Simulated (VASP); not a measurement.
# MoS2 (l.a) in VASP: single point with LDA

Aim: the single point of MoS2 (l.a) with LDA.

Everything below comes from runs of VASP 6.6.1. Logs are shortened: lines on timing, memory, paths and dates and some standing lists are left out, and cuts for length are marked.

## (1) The cell of the first run

The cell holds a slab with vacuum, 3 atoms: a = 3.153 Å, b = 3.153 Å, c = 24.320 Å, α = 90.00°, β = 90.00°, γ = 120.00°.

## (2) Single point, LDA

File INCAR:

```
SYSTEM = MoS2
PREC     = Accurate       ! precision mode
ENCUT    = 400            ! plane-wave cutoff, eV
EDIFF    = 1E-6           ! SCF threshold, eV
ISMEAR   = 0              ! smearing method
SIGMA    = 0.04           ! smearing width, eV
LREAL    = .False.        ! projectors in reciprocal space
LASPH    = .True.         ! aspherical terms in the spheres
NELM     = 120            ! most SCF steps
ALGO     = Normal         ! electronic algorithm
ISIF     = 2              ! what is computed and relaxed
LWAVE    = .False.        ! write WAVECAR
LCHARG   = .False.        ! write CHGCAR
LDIPOL   = .True.       
IDIPOL   = 3            
DIPOL    = 0.5 0.5 0.374
NBANDS   = 20             ! bands
GGA_COMPAT= .False.      
NELMDL   = -8
```

File KPOINTS:

```
regular mesh
0
Gamma
  12 12 1
  0 0 0
```

File POSCAR:

```
MoS2
1.0
    3.1528442654      0.0000000000      0.0000000000
   -1.5764221327      2.7304432280      0.0000000000
    0.0000000000      0.0000000000     24.3200000000
S Mo
2 1
Direct
    0.6666666667      0.3333333333      0.3105491090
    0.6666666667      0.3333333333      0.4373747384
    0.3333333333      0.6666666667      0.3738980755
```

Potentials or basis: VASP PAW LDA potentials, release 64 (S, Mo_sv).

Launch:

```
cat potpaw_LDA.64/S/POTCAR potpaw_LDA.64/Mo_sv/POTCAR > POTCAR
mpirun -np 1 vasp_std > vasp.out
```

OUTCAR:

```text
SYSTEM = MoS2
   PREC = Accurate
   ENCUT = 400
   EDIFF = 1E-6
   ISMEAR = 0
   LREAL = .False.
   LASPH = .True.
   NELM = 120
   ISIF = 2
   NELMDL = -8

 ion  position               nearest neighbor table
   1  0.667  0.333  0.311-   3 2.38   3 2.38   3 2.38
   2  0.667  0.333  0.437-   3 2.39   3 2.39   3 2.39
   3  0.333  0.667  0.374-   1 2.38   1 2.38   1 2.38   2 2.39   2 2.39   2 2.39

  LATTYP: Found a hexagonal cell.
 ALAT       =     3.1528442654
 C/A-ratio  =     7.7136699287

  Lattice vectors:

 A1 = (   3.1528442654,   0.0000000000,   0.0000000000)
 A2 = (  -1.5764221327,   2.7304432280,   0.0000000000)
 A3 = (   0.0000000000,   0.0000000000,  24.3200000000)

Analysis of symmetry for initial positions (statically):
=====================================================================
 Subroutine PRICEL returns:
 Original cell was already a primitive cell.

 Routine SETGRP: Setting up the symmetry group for a
 hexagonal supercell.

 Subroutine GETGRP returns: Found  6 space group operations
 (whereof  6 operations were pure point group operations)
 out of a pool of 24 trial point group operations.

The static configuration has the point symmetry C_3v.

Analysis of symmetry for dynamics (positions and initial velocities):
=====================================================================
 Subroutine PRICEL returns:
 Original cell was already a primitive cell.

 Routine SETGRP: Setting up the symmetry group for a
 hexagonal supercell.

 Subroutine GETGRP returns: Found  6 space group operations
 (whereof  6 operations were pure point group operations)
 out of a pool of 24 trial point group operations.

The dynamic configuration has the point symmetry C_3v.

 Subroutine INISYM returns: Found  6 space group operations
 (whereof  6 operations are pure point group operations),
 and found     1 'primitive' translations

----------------------------------------------------------------------------------------

                                     Primitive cell

  volume of cell :     209.3627

  direct lattice vectors                    reciprocal lattice vectors
     3.152844265  0.000000000  0.000000000     0.317173928  0.183120453  0.000000000
    -1.576422133  2.730443228  0.000000000     0.000000000  0.366240905  0.000000000
     0.000000000  0.000000000 24.320000000     0.000000000  0.000000000  0.041118421

[... 83 lines left out ...]
   IBRION =     -1    ionic relax: 0-MD 1-quasi-New 2-CG
   NFREE  =      0    steps in history (QN), initial steepest desc. (CG)
   ISIF   =      2    stress and relaxation
   ISYM   =      2    0-nonsym 1-usesym 2-fastsym
   POTIM  = 0.5000    time-step for ionic-motion
   TEBEG  =    0.0;   TEEND  =   0.0 temperature during run
   PSTRESS=    0.0 pullay stress
   NELECT =      26.0000    total number of electrons
   NUPDOWN=      -1.0000    fix difference up-down
   EMIN   =  10.00;   EMAX   =-10.00  energy-range for DOS
   EFERMI =   0.00;   METHOD = LEGACY
   ISMEAR =     0;   SIGMA  =   0.04  broadening in eV -4-tet -1-fermi 0-gaus
   EFERMI_NEDOS =   21; number of points for ismear=-14 and -15
   IALGO  =     38    algorithm
   IMIX   =      4    mixing-type and parameters
     AMIX     =   0.40;   BMIX     =  1.00
     AMIX_MAG =   1.60;   BMIX_MAG =  1.00
  volume/ion in A,a.u.               =      69.79       470.95
  Fermi-wavevector in a.u.,A,eV,Ry     =   0.816770  1.543471  9.076616  0.667112
  Thomas-Fermi vector in A             =   1.927097
   LORBIT       =      0    0 simple, 1 ext, 2 COOP (PROOUT), +10 PAW based schemes
   GGA     = CA    functional components
   LHFCALC =     F    Hartree Fock is set to
   AEXX    =    0.0000 exact exchange contribution
   IVDW    =     0    specifies the selected vdW correction
   LEPSILON=     F    determine dielectric tensor
   LRPA    =     F    only Hartree local field effects (RPA)
 non-spin polarized calculation
 Gauss-broadening in eV      SIGMA  =   0.04
  energy-cutoff  :      400.00
  volume of cell :      209.36
 maximum number of plane-waves:      3825
 NGX is ok and might be reduce to    24
   NGX = 11   NGY = 11   NGZ = 79

 dipolmoment           0.000000      0.000000      0.000038 electrons x Angstroem

 number of electron      25.9999998 magnetization

 dipolmoment           0.000000      0.000000     -0.000129 electrons x Angstroem

 Free energy of the ion-electron system (eV)
  ---------------------------------------------------
  ext. energy  EPLUGINS =         0.00000000
  ---------------------------------------------------
  free energy    TOTEN  =       -24.35591251 eV

  energy without entropy =      -24.35591251  energy(sigma->0) =      -24.35591251

 E-fermi :  -2.5990     XC(G=0):  -3.2399

 val. band max:       -2.8853668491   @ k =   0.0000   0.0000   0.0000
 cond. band min:      -1.1763621977   @ k =   0.3333   0.3333   0.0000
 fundamental gap:      1.7090046514
 Fermi energy:        -2.5989597585

 k-point     1 :       0.0000    0.0000    0.0000
  band No.  band energies     occupation
      1     -63.3333      2.00000
      2     -37.7083      2.00000
      3     -37.4558      2.00000
      4     -37.4558      2.00000
      5     -17.0486      2.00000
      6     -15.6368      2.00000
[... 426 lines left out ...]
     19       4.7352      0.00000
     20       6.6707      0.00000

------------------------ aborting loop because EDIFF is reached ----------------------------------------

 vacuum level on the upper side and lower side of the slab       (xc-potential included)        -0.012        -0.009

  FORCE on cell =-STRESS in cart. coord.  units (eV):
  Direction    XX          YY          ZZ          XY          YZ          ZX
  --------------------------------------------------------------------------------------
  -------------------------------------------------------------------------------------
  Total       -1.0203382     -1.0203382     -0.0945965      0.0000000      0.0000000      0.0000000
  in kB       -7.8082822     -7.8082822     -0.7239129      0.0000000      0.0000000      0.0000000
  external PRESSURE =      -5.4468257 kB  Pullay stress =       0.0000000 kB

 VOLUME and BASIS-vectors are now :
 -----------------------------------------------------------------------------
  energy-cutoff  :      400.00
  volume of cell :      209.36
      direct lattice vectors                 reciprocal lattice vectors
     3.152844265  0.000000000  0.000000000     0.317173928  0.183120453  0.000000000
    -1.576422133  2.730443228  0.000000000     0.000000000  0.366240905  0.000000000
     0.000000000  0.000000000 24.320000000     0.000000000  0.000000000  0.041118421

 POSITION                                       TOTAL-FORCE (eV/Angst)
 -----------------------------------------------------------------------------------
      1.57642      0.91015      7.55255         0.000000     -0.000000     -0.024554
      1.57642      0.91015     10.63695        -0.000000      0.000000     -0.024655
     -0.00000      1.82030      9.09320         0.000000     -0.000000      0.049209
 -----------------------------------------------------------------------------------
    total drift:                                0.000000     -0.000000      0.000198

  FREE ENERGIE OF THE ION-ELECTRON SYSTEM (eV)
  ---------------------------------------------------
  free  energy   TOTEN  =       -24.3559125051 eV

  energy  without entropy=      -24.3559125051  energy(sigma->0) =      -24.35591251

 vacuum level on the upper side and lower side of the slab         3.271         3.274
```

OSZICAR:

```text
N       E                     dE             d eps       ncg     rms          rms(c)
DAV:   1     0.134462016860E+03    0.13446E+03   -0.12168E+04  1040   0.825E+02
DAV:   2    -0.156987253563E+02   -0.15016E+03   -0.14703E+03  1036   0.211E+02
DAV:   3    -0.256579922467E+02   -0.99593E+01   -0.98733E+01   956   0.499E+01
DAV:   4    -0.258404202616E+02   -0.18243E+00   -0.18201E+00  1000   0.733E+00
[... 17 lines left out ...]
DAV:  22    -0.243558975403E+02   -0.14763E-04   -0.60882E-07   784   0.240E-03    0.662E-04
DAV:  23    -0.243559063785E+02   -0.88382E-05   -0.20123E-07   652   0.129E-03    0.382E-04
DAV:  24    -0.243559103204E+02   -0.39419E-05   -0.98907E-08   644   0.826E-04    0.142E-04
DAV:  25    -0.243559118322E+02   -0.15118E-05   -0.29531E-08   576   0.448E-04    0.635E-05
DAV:  26    -0.243559125051E+02   -0.67284E-06   -0.19227E-08   556   0.331E-04
   1 F= -.24355913E+02 E0= -.24355913E+02  d E =-.850463E-26
```

Wall time 71 s (1 thread of Intel Xeon Platinum 8375C at 2.90GHz (Ice Lake), shared host); peak memory 0.24 GiB.

Results:

| Property | Result |
| --- | --- |
| Free energy | -24.3559 eV |
| Largest force | 0.049 eV/Å |
| Band gap on the k mesh | 1.71 eV, indirect (least direct gap 1.74 eV) |

Forces in eV/Å, atoms in the order of the input:
```
S    0.000  0.000 -0.025
S    0.000  0.000 -0.025
Mo   0.000  0.000  0.049
```

Levels at points of the mesh, in eV from the valence-band top:
| k point | band 9 | band 10 | band 11 | band 12 | band 13 | band 14 | band 15 | band 16 | band 17 | band 18 |
| --- | --- | --- | --- | --- | --- | --- | --- | --- | --- | --- |
| (0.00, 0.00, 0.00) | -2.71 | -1.78 | -1.54 | -1.54 | 0.00 | 2.86 | 2.86 | 3.18 | 3.18 | 5.61 |
| (0.50, 0.00, 0.00) | -4.15 | -3.26 | -1.84 | -0.94 | -0.63 | 2.33 | 2.87 | 3.95 | 4.51 | 6.15 |
